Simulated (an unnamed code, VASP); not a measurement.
Two plane-wave programs on NaF

INCAR

```
SYSTEM = NaF
PREC = Accurate
ENCUT = 520
EDIFF = 1E-6
ISMEAR = 0
SIGMA = 0.01
LREAL = .FALSE.
LASPH = .TRUE.
NELM = 100
ALGO = Normal
ISIF = 2
LWAVE = .FALSE.
LCHARG = .FALSE.
GGA = PE
NBANDS = 22
```

The input KPOINTS:

```
Automatic mesh
0
G
  6 6 4
  0 0 0
```

POSCAR

```
NaF
1.0
    3.9420098973      0.0000000000      0.0000000000
   -1.9710049487      3.4138807131      0.0000000000
    0.0000000000      0.0000000000      4.6556071970
Na F
2 2
Direct
    0.3333333333      0.6666666667     -0.0624981074
    0.6666666667      0.3333333333      0.4375018926
    0.3333333333      0.6666666667      0.4374981074
    0.6666666667      0.3333333333      0.9374981074
```

Input for the unnamed code:

```yaml
crystal:
  lattice:
    - [3.9420098973, 0.0, 0.0]
    - [-1.9710049487, 3.4138807131, 0.0]
    - [0.0, 0.0, 4.655607197]
  atoms:
    - { symbol: Na, position: [0.3333333333, 0.6666666667, -0.0624981074] }
    - { symbol: Na, position: [0.6666666667, 0.3333333333, 0.4375018926] }
    - { symbol: F, position: [0.3333333333, 0.6666666667, 0.4374981074] }
    - { symbol: F, position: [0.6666666667, 0.3333333333, 0.9374981074] }
kpoints:
  mp_grid: { grid: [6, 6, 4] }
hamiltonian:
  xc: pbe
scf:
  occupations: { method: fixed }
  n_extra_bands: 5
output:
  forces: true
  stress: true
  eigenvalues: true
```

Alike in both runs: task single point; functional PBE; k mesh 6 × 6 × 4; no spin polarisation.

|  | VASP | unnamed code |
| --- | --- | --- |
| version | VASP 6.6.1 | unnamed code |
| potentials or method | VASP PAW PBE potentials, release 64 (Na_pv, F) | plane waves, PAW |
| plane-wave cutoff (eV) | 520 | 420 |
| occupations | gaussian, width 0.01 eV | fixed |
| valence electrons in the cell | 28 | 32 |

```csv
,VASP,unnamed code,unnamed code less VASP
gap on the k mesh at the Fermi level (eV),5.48,5.50,+0.014
pressure (GPa),-0.1,0.0,+0.07
```

VASP's potentials hold 28 valence electrons a cell and the unnamed code's 32, so a difference there can come from the potentials and not from the codes. The unnamed code's warnings: structure snapped to symmetry.

How long it took:

- unnamed code: 0.65 s of wall time on 2 threads of an Arm Neoverse V2, started by `dft run input.yaml --threads 2 --pin off --max-ram 2764MiB --backend cpu --events-out ev --progress --plain --runs-dir out`.

Each run was timed once on a host shared with other jobs, which can slow it. A time includes anything else that the run computed. The unnamed code was a development build.
